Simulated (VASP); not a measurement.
ZrC:

```
CELL_PARAMETERS angstrom
0.00000 2.36500 2.36500
2.36500 0.00000 2.36500
2.36500 2.36500 0.00000
ATOMIC_POSITIONS crystal
Zr 0.50000 0.50000 0.50000
C 0.00000 0.00000 0.00000
```

Base run:

- Program: VASP 6.6.1
- Functional: PBE
- Potentials or basis: VASP PAW PBE potentials, release 64 (Zr_sv, C)
- Cutoff: 520 eV
- k mesh: 12 × 12 × 12
- Occupations: fermi-dirac, width 0.05 eV
- Spin: no spin polarisation

Its results: band gap on the k mesh zero (bands 8 and 9 overlap by 1.30 eV); pressure -2.6 GPa.

The run is repeated on the same cell with these changes: dispersion from none to D3(BJ). What comes out?

Band gap on the k mesh zero (bands 8 and 9 overlap by 1.30 eV); pressure -7.6 GPa.

Dispersion adds attraction, which lowers the pressure at fixed volume and, as a term added to the energy, leaves the levels alone.

Caveats: the cell stands under tension (at least some runs).

Run times: of two timed runs behind this (inputs of 2 atoms), the shorter took 38 s of wall time and the longer 44 s, on one MPI rank of Intel Xeon 8259CL. Launch command: `mpirun -np 1 vasp_std > vasp.out`. The hosts were shared with other jobs, which can slow a run.
